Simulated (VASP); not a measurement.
# Ti5N2O3 (P-6m2) in VASP: relaxation of cell and atoms with PBE

Aim: the relaxation of cell and atoms of Ti5N2O3 with PBE.

Program: VASP 6.6.1. These are calculated values, not measurements. Logs are shortened: lines on timing, memory, paths and dates and some standing lists are left out, and cuts for length are marked.

### Step 1. The cell of the first run

Symmetry: P-6m2, No. 187, hexagonal system. Conventional cell: a = 2.953 Å, b = 2.953 Å, c = 15.771 Å, α = 90.00°, β = 90.00°, γ = 120.00°. Within 3.2 Å of Ti (site symmetry 3m) lie 3 N at 2.32 Å and 3 O at 2.32 Å and 8 Ti at 2.95 to 3.15 Å. Within 3.2 Å of Ti (site symmetry 3m) lie 3 N at 2.32 Å and 3 O at 2.32 Å and 8 Ti at 2.95 to 3.15 Å. Within 3.2 Å of Ti (site symmetry -6m2) lie 6 O at 2.32 Å and 8 Ti at 2.95 to 3.15 Å. Within 3.2 Å of N (site symmetry 3m) lie 6 Ti at 2.32 Å and 6 N at 2.95 Å and 2 O at 3.15 Å. Within 3.2 Å of O (site symmetry -6m2) lie 6 Ti at 2.32 Å and 6 O at 2.95 Å and 2 N at 3.15 Å. O (site symmetry 3m) has 6 Ti at 2.32 Å and 7 O at 2.95 to 3.15 Å and 1 N at 3.15 Å within 3.2 Å.

### Step 2. Relaxation of cell and atoms, PBE, collinear spin

INCAR

```
SYSTEM = Ti5N2O3
PREC = Accurate
ENCUT = 600
EDIFF = 1E-7
ISMEAR = 0
SIGMA = 0.1
LREAL = .FALSE.
LASPH = .TRUE.
NELM = 200
ALGO = Normal
ISIF = 3
LWAVE = .FALSE.
LCHARG = .FALSE.
ISPIN = 2
MAGMOM = 1 1 1 1 1 0 0 0 0 0
LORBIT = 11
LMAXMIX = 4
GGA = PE
IBRION = 2
NSW = 90
EDIFFG = -0.04
GGA_COMPAT = .FALSE.
NELMIN = 4
```

KPOINTS

```
Automatic mesh
0
G
  6 6 1
  0 0 0
```

POSCAR

```
Ti5N2O3
1.0
    2.9528040300      0.0000000000      0.0000000000
   -1.4764020100      2.5572033000      0.0000000000
    0.0000000000      0.0000000000     15.7708639800
Ti N O
5 2 3
Direct
    0.6666666700      0.3333333300      0.9000000000
    0.6666666700      0.3333333300      0.1000000000
    0.6666666700      0.3333333300      0.3000000000
    0.6666666700      0.3333333300      0.5000000000
    0.6666666700      0.3333333300      0.7000000000
    0.0000000000      0.0000000000      0.2000000000
    0.0000000000      0.0000000000      0.8000000000
    0.0000000000      0.0000000000      0.0000000000
    0.0000000000      0.0000000000      0.4000000000
    0.0000000000      0.0000000000      0.6000000000
```

Potentials or basis: VASP PAW PBE potentials, release 64 (Ti_sv, N, O).

Run with:

```
$ cat potpaw_PBE.64/Ti_sv/POTCAR potpaw_PBE.64/N/POTCAR potpaw_PBE.64/O/POTCAR > POTCAR
$ mpirun -np 1 vasp_std > vasp.out
```

OUTCAR:

```text
SYSTEM = Ti5N2O3
   PREC = Accurate
   ENCUT = 600
   EDIFF = 1E-7
   ISMEAR = 0
   LREAL = .FALSE.
   LASPH = .TRUE.
   NELM = 200
   ISIF = 3
   ISPIN = 2
   LORBIT = 11
   GGA = PE
   IBRION = 2
   NSW = 90
   EDIFFG = -0.04
   NELMIN = 4

 ion  position               nearest neighbor table
   1  0.667  0.333  0.900-   7 2.32   8 2.32   7 2.32   8 2.32   7 2.32   8 2.32
   2  0.667  0.333  0.100-   6 2.32   8 2.32   6 2.32   8 2.32   6 2.32   8 2.32
   3  0.667  0.333  0.300-   6 2.32   9 2.32   6 2.32   9 2.32   6 2.32   9 2.32
   4  0.667  0.333  0.500-   9 2.32  10 2.32   9 2.32  10 2.32   9 2.32  10 2.32
   5  0.667  0.333  0.700-   7 2.32  10 2.32   7 2.32  10 2.32   7 2.32  10 2.32
   6  0.000  0.000  0.200-   3 2.32   2 2.32   3 2.32   2 2.32   3 2.32   2 2.32
   7  0.000  0.000  0.800-   5 2.32   1 2.32   5 2.32   1 2.32   5 2.32   1 2.32
   8  0.000  0.000  0.000-   1 2.32   2 2.32   1 2.32   2 2.32   1 2.32   2 2.32
   9  0.000  0.000  0.400-   3 2.32   4 2.32   3 2.32   4 2.32   3 2.32   4 2.32
  10  0.000  0.000  0.600-   4 2.32   5 2.32   4 2.32   5 2.32   4 2.32   5 2.32

  LATTYP: Found a hexagonal cell.
 ALAT       =     2.9528040300
 C/A-ratio  =     5.3409788864

  Lattice vectors:

 A1 = (   2.9528040300,   0.0000000000,   0.0000000000)
 A2 = (  -1.4764020100,   2.5572033000,   0.0000000000)
 A3 = (   0.0000000000,   0.0000000000,  15.7708639800)

Analysis of symmetry for initial positions (statically):
=====================================================================
 Subroutine PRICEL returns:
 Original cell was already a primitive cell.

 Routine SETGRP: Setting up the symmetry group for a
 hexagonal supercell.

 Subroutine GETGRP returns: Found 12 space group operations
 (whereof 12 operations were pure point group operations)
 out of a pool of 24 trial point group operations.

The static configuration has the point symmetry D_3h.

Analysis of symmetry for dynamics (positions and initial velocities):
=====================================================================
 Subroutine PRICEL returns:
 Original cell was already a primitive cell.

 Routine SETGRP: Setting up the symmetry group for a
 hexagonal supercell.

 Subroutine GETGRP returns: Found 12 space group operations
 (whereof 12 operations were pure point group operations)
 out of a pool of 24 trial point group operations.

The dynamic configuration has the point symmetry D_3h.

Analysis of structural, dynamic, and magnetic symmetry:
=====================================================================
 Subroutine PRICEL returns:
 Original cell was already a primitive cell.

 Routine SETGRP: Setting up the symmetry group for a
 hexagonal supercell.

 Subroutine GETGRP returns: Found 12 space group operations
 (whereof 12 operations were pure point group operations)
 out of a pool of 24 trial point group operations.

The overall configuration has the point symmetry D_3h.

 Subroutine INISYM returns: Found 12 space group operations
 (whereof 12 operations are pure point group operations),
 and found     1 'primitive' translations

----------------------------------------------------------------------------------------

                                     Primitive cell

  volume of cell :     119.0845

  direct lattice vectors                    reciprocal lattice vectors
     2.952804030  0.000000000  0.000000000     0.338661147  0.195526104  0.000000000
    -1.476402010  2.557203300  0.000000000     0.000000000  0.391052209  0.000000000
     0.000000000  0.000000000 15.770863980     0.000000000  0.000000000  0.063408067

  length of vectors
     2.952804030  2.952804025 15.770863980     0.391052209  0.391052209  0.063408067

  position of ions in fractional coordinates (direct lattice)
     0.666666670  0.333333330  0.900000000
     0.666666670  0.333333330  0.100000000
     0.666666670  0.333333330  0.300000000
     0.666666670  0.333333330  0.500000000
     0.666666670  0.333333330  0.700000000
     0.000000000  0.000000000  0.200000000
     0.000000000  0.000000000  0.800000000
     0.000000000  0.000000000  0.000000000
     0.000000000  0.000000000  0.400000000
     0.000000000  0.000000000  0.600000000

  ion indices of the primitive-cell ions
   primitive index   ion index
                 1           1
                 2           2
                 3           3
                 4           4
                 5           5
                 6           6
                 7           7
                 8           8
                 9           9
                10          10

----------------------------------------------------------------------------------------

 KPOINTS: Automatic mesh

Automatic generation of k-mesh.
 Grid dimensions read from file:
 generate k-points for:    6    6    1

 Generating k-lattice:

  Cartesian coordinates                     Fractional coordinates (reciprocal lattice)
     0.056443525  0.032587684  0.000000000     0.166666667  0.000000000  0.000000000
     0.000000000  0.065175368  0.000000000     0.000000000  0.166666667  0.000000000
     0.000000000  0.000000000  0.063408067     0.000000000  0.000000000  1.000000000

  Length of vectors
     0.065175368  0.065175368  0.063408067

  Shift w.r.t. Gamma in fractional coordinates (k-lattice)
     0.000000000  0.000000000  0.000000000

 Subroutine IBZKPT returns following result:
 ===========================================

 Found      7 irreducible k-points:

 Following reciprocal coordinates:
            Coordinates               Weight
  0.000000  0.000000  0.000000      1.000000
  0.166667 -0.000000  0.000000      6.000000
  0.333333  0.000000  0.000000      6.000000
  0.500000  0.000000  0.000000      3.000000
  0.166667  0.166667  0.000000      6.000000
  0.333333  0.166667  0.000000     12.000000
  0.333333  0.333333  0.000000      2.000000
   k-points           NKPTS =      7   k-points in BZ     NKDIM =      7   number of bands    NBANDS=     55
   number of dos      NEDOS =    301   number of ions     NIONS =     10
   total plane-waves  NPLWV =  72576
   dimension x,y,z NGX =    24 NGY =   24 NGZ =  126
   dimension x,y,z NGXF=    48 NGYF=   48 NGZF=  252
   ions per type =               5   2   3
   NGX,Y,Z   is equivalent  to a cutoff of  13.51, 13.51, 13.28 a.u.
   NGXF,Y,Z  is equivalent  to a cutoff of  27.02, 27.02, 26.56 a.u.
 SYSTEM =  Ti5N2O3
   PREC   = accura    normal or accurate (medium, high low for compatibility)
   ISTART =      0    job   : 0-new  1-cont  2-samecut
   ICHARG =      2    charge: 1-file 2-atom 10-const
   ISPIN  =      2    spin polarized calculation?
   LNONCOLLINEAR =      F non collinear calculations
   LSORBIT =      F    spin-orbit coupling
   LASPH  =      T    aspherical Exc in radial PAW
   ENCUT  =  600.0 eV  44.10 Ry    6.64 a.u.   5.90  5.90 31.50*2*pi/ulx,y,z
   NELM   =    200;   NELMIN=  4; NELMDL= -5     # of ELM steps
   EDIFF  = 0.1E-06   stopping-criterion for ELM
   LREAL  =      F    real-space projection
   EDIFFG = -.4E-01   stopping-criterion for IOM
   NSW    =     90    number of steps for IOM
   IBRION =      2    ionic relax: 0-MD 1-quasi-New 2-CG
   NFREE  =      1    steps in history (QN), initial steepest desc. (CG)
   ISIF   =      3    stress and relaxation
   ISYM   =      2    0-nonsym 1-usesym 2-fastsym
   POTIM  = 0.5000    time-step for ionic-motion
   TEBEG  =    0.0;   TEEND  =   0.0 temperature during run
   PSTRESS=    0.0 pullay stress
   NELECT =      88.0000    total number of electrons
   NUPDOWN=      -1.0000    fix difference up-down
   EMIN   =  10.00;   EMAX   =-10.00  energy-range for DOS
   EFERMI =   0.00;   METHOD = LEGACY
   ISMEAR =     0;   SIGMA  =   0.10  broadening in eV -4-tet -1-fermi 0-gaus
   EFERMI_NEDOS =   21; number of points for ismear=-14 and -15
   IALGO  =     38    algorithm
   IMIX   =      4    mixing-type and parameters
     AMIX     =   0.40;   BMIX     =  1.00
     AMIX_MAG =   1.60;   BMIX_MAG =  1.00
  volume/ion in A,a.u.               =      11.91        80.36
  Fermi-wavevector in a.u.,A,eV,Ry     =   1.480076  2.796938 29.805251  2.190624
  Thomas-Fermi vector in A             =   2.594155
   LORBIT       =     11    0 simple, 1 ext, 2 COOP (PROOUT), +10 PAW based schemes
   GGA     = PE    functional components
   LHFCALC =     F    Hartree Fock is set to
   AEXX    =    0.0000 exact exchange contribution
   IVDW    =     0    specifies the selected vdW correction
   LEPSILON=     F    determine dielectric tensor
   LRPA    =     F    only Hartree local field effects (RPA)
 conjugate gradient relaxation of ions
 spin polarized calculation
 Gauss-broadening in eV      SIGMA  =   0.10
  energy-cutoff  :      600.00
  volume of cell :      119.08
 maximum number of plane-waves:      4000
 NGX is ok and might be reduce to    24
   NGX = 11   NGY = 11   NGZ = 63

--------------------------------------- Ionic step        1  -------------------------------------------

 number of electron      87.9999994 magnetization       1.6284561

 Free energy of the ion-electron system (eV)
  ---------------------------------------------------
  ext. energy  EPLUGINS =         0.00000000
  ---------------------------------------------------
  free energy    TOTEN  =       -87.69213121 eV

  energy without entropy =      -87.64873018  energy(sigma->0) =      -87.67043070

 E-fermi :   7.8543     XC(G=0): -11.7734

 val. band max:        7.8481172503   @ k =   0.1667   0.1667   0.0000
 cond. band min:       7.8972504709   @ k =   0.3333   0.3333   0.0000
 fundamental gap:      0.0491332206
 Fermi energy:         7.8542560685

 spin component 1

 k-point     1 :       0.0000    0.0000    0.0000
  band No.  band energies     occupation
      1     -49.7630      1.00000
      2     -49.6388      1.00000
      3     -49.6302      1.00000
      4     -49.5517      1.00000
      5     -49.5516      1.00000
      6     -26.1371      1.00000
[... 395 lines left out ...]
     54       9.9546      0.00000
     55      10.0842      0.00000
 Fermi energy:         7.8542560685

 spin component 2

 k-point     1 :       0.0000    0.0000    0.0000
  band No.  band energies     occupation
      1     -49.7314      1.00000
      2     -49.3267      1.00000
      3     -49.3219      1.00000
      4     -49.3170      1.00000
      5     -49.3131      1.00000
      6     -26.1308      1.00000
[... 522 lines left out ...]
  FREE ENERGIE OF THE ION-ELECTRON SYSTEM (eV)
  ---------------------------------------------------
  free  energy   TOTEN  =       -91.4471700447 eV

  energy  without entropy=      -91.3940957553  energy(sigma->0) =      -91.42063290

[... ionic steps 4 to 9 ...]

--------------------------------------- Ionic step       10  -------------------------------------------

 number of electron      88.0000012 magnetization      -0.0000243

------------------------ aborting loop because EDIFF is reached ----------------------------------------
[... 85 lines left out ...]
 number of electron      88.0000007 magnetization      -0.0001225

 number of electron      88.0000007 magnetization       0.0000625

 Free energy of the ion-electron system (eV)
  ---------------------------------------------------
  ext. energy  EPLUGINS =         0.00000000
  ---------------------------------------------------
  free energy    TOTEN  =       -91.50757473 eV

  energy without entropy =      -91.45739912  energy(sigma->0) =      -91.48248692

 E-fermi :  10.4770     XC(G=0): -12.7835

 val. band max:       10.4310229879   @ k =   0.0000   0.0000   0.0000
 cond. band min:      10.4826767789   @ k =   0.3333   0.3333   0.0000
 fundamental gap:      0.0516537911
 Fermi energy:        10.4769806756

 spin component 1

 k-point     1 :       0.0000    0.0000    0.0000
  band No.  band energies     occupation
      1     -46.9102      1.00000
      2     -46.5940      1.00000
      3     -46.5803      1.00000
      4     -46.5298      1.00000
      5     -46.5143      1.00000
      6     -23.4986      1.00000
[... 395 lines left out ...]
     54      13.3482      0.00000
     55      13.6226      0.00000
 Fermi energy:        10.4769806756

 spin component 2

 k-point     1 :       0.0000    0.0000    0.0000
  band No.  band energies     occupation
      1     -46.9102      1.00000
      2     -46.5940      1.00000
      3     -46.5804      1.00000
      4     -46.5298      1.00000
      5     -46.5143      1.00000
      6     -23.4986      1.00000
[... 432 lines left out ...]
  FREE ENERGIE OF THE ION-ELECTRON SYSTEM (eV)
  ---------------------------------------------------
  free  energy   TOTEN  =       -91.5075747301 eV

  energy  without entropy=      -91.4573991163  energy(sigma->0) =      -91.48248692

 reached required accuracy - stopping structural energy minimisation

 total charge

# of ion       s       p       d       tot
------------------------------------------
    1        2.182   6.187   2.037  10.406
    2        2.182   6.187   2.037  10.406
    3        2.182   6.185   2.039  10.407
    4        2.157   6.164   2.016  10.336
    5        2.182   6.185   2.039  10.407
    6        1.245   2.471   0.000   3.716
    7        1.245   2.471   0.000   3.716
    8        1.548   3.488   0.000   5.036
    9        1.548   3.483   0.000   5.031
   10        1.548   3.483   0.000   5.031
--------------------------------------------------
tot         18.020  46.305  10.167  74.492

 magnetization (x)

# of ion       s       p       d       tot
------------------------------------------
    1       -0.000  -0.000  -0.000  -0.000
    2       -0.000  -0.000  -0.000  -0.000
    3       -0.000  -0.000  -0.000  -0.000
    4       -0.000   0.000  -0.000  -0.000
    5       -0.000  -0.000  -0.000  -0.000
    6        0.000   0.000   0.000   0.000
    7        0.000   0.000   0.000   0.000
    8        0.000   0.000   0.000   0.000
    9        0.000   0.000   0.000   0.000
   10        0.000   0.000   0.000   0.000
--------------------------------------------------
tot         -0.000   0.000  -0.000  -0.000
```

It took 55 min on 1 thread of Intel Xeon 8259CL, shared host; peak memory 0.37 GiB.

Results:

```
Free energy                                           : -91.5076 eV
Relaxed volume                                        : 9.82 Å³/atom
Relaxed cell                                          : a = 2.863 Å, b = 2.863 Å, c = 13.834 Å, α = 90.00°, β = 90.00°, γ = 120.00°
Space group after relaxing (to 0.1 Å)                 : P-6m2 (No. 187)
Energy gained by relaxing                             : 381.5 meV/atom
Ionic steps                                           : 12
Pressure after relaxing                               : 0.0 GPa
Largest force after relaxing                          : 0.008 eV/Å
Band gap on the k mesh                                : zero (filled and empty bands overlap)
Net moment                                            : 0.00 μB per cell
Valence electrons inside the program's atomic spheres : Ti 10.41, 10.34 (each value once); N 3.72; O 5.04, 5.03 (each value once)
```

Forces in eV/Å, atoms in the order of the input:
```
Ti   0.000  0.000  0.008
Ti   0.000  0.000 -0.008
Ti   0.000  0.000  0.006
Ti   0.000  0.000  0.000
Ti   0.000  0.000 -0.006
N    0.000  0.000  0.004
N    0.000  0.000 -0.004
O    0.000  0.000  0.000
O    0.000  0.000 -0.005
O    0.000  0.000  0.005
```

The path:
```
step  energy change (eV)  largest force (eV/Å)  pressure (GPa)  volume (Å³)
   1              0.0000                1.9348          -31.41       119.08
   2             -0.2040                3.5354           67.33        82.44
   3             -3.7550                0.9257           -0.63        98.06
   4             -3.7696                0.8098            1.68        97.20
   5             -3.7704                0.7513            2.83        96.79
   6             -3.8002                0.4772            0.17        98.36
   7             -3.8113                0.1572            1.00        97.82
   8             -3.8126                0.1012           -0.93        98.59
   9             -3.8136                0.0730           -0.22        98.28
  10             -3.8145                0.0562           -0.11        98.23
  11             -3.8151                0.0590            0.09        98.15
  12             -3.8154                0.0075           -0.01        98.20
```

Final structure:
```cif
data_structure
_symmetry_space_group_name_H-M 'P 1'
_symmetry_Int_Tables_number 1
_cell_length_a 2.8630
_cell_length_b 2.8630
_cell_length_c 13.8342
_cell_angle_alpha 90.000
_cell_angle_beta 90.000
_cell_angle_gamma 120.000
_cell_volume 98.20
loop_
_atom_site_label
_atom_site_type_symbol
_atom_site_fract_x
_atom_site_fract_y
_atom_site_fract_z
_atom_site_occupancy
Ti1 Ti 0.66667 0.33333 0.89694 1
Ti2 Ti 0.66667 0.33333 0.10306 1
Ti3 Ti 0.66667 0.33333 0.29478 1
Ti4 Ti 0.66667 0.33333 0.50000 1
Ti5 Ti 0.66667 0.33333 0.70522 1
N1 N 0.00000 0.00000 0.19909 1
N2 N 0.00000 0.00000 0.80091 1
O1 O 0.00000 0.00000 0.00000 1
O2 O 0.00000 0.00000 0.39990 1
O3 O 0.00000 0.00000 0.60010 1
```

Levels at points of the mesh, in eV from the Fermi level:
Spin up:
| k point | band 41 | band 42 | band 43 | band 44 | band 45 | band 46 |
| --- | --- | --- | --- | --- | --- | --- |
| (0.00, 0.00, 0.00) | -2.07 | -0.60 | -0.05 | 0.60 | 0.60 | 0.66 |
| (0.50, 0.00, 0.00) | -1.69 | -0.89 | -0.82 | 0.10 | 0.24 | 2.14 |
Spin down:
```
           k point  band 40  band 41  band 42  band 43  band 44  band 45  band 46  band 47
(0.00, 0.00, 0.00)    -2.83    -2.07    -0.60    -0.05     0.60     0.60     0.66     0.66
(0.50, 0.00, 0.00)    -3.03    -1.69    -0.89    -0.82     0.10     0.24     2.14     2.18
```

Caveat: the k points lie up to 0.45 Å⁻¹ apart in the final cell, too coarse for converged energies and pressures of a metal; the volume moved by over 15 % at a fixed basis, so the end points are rough.
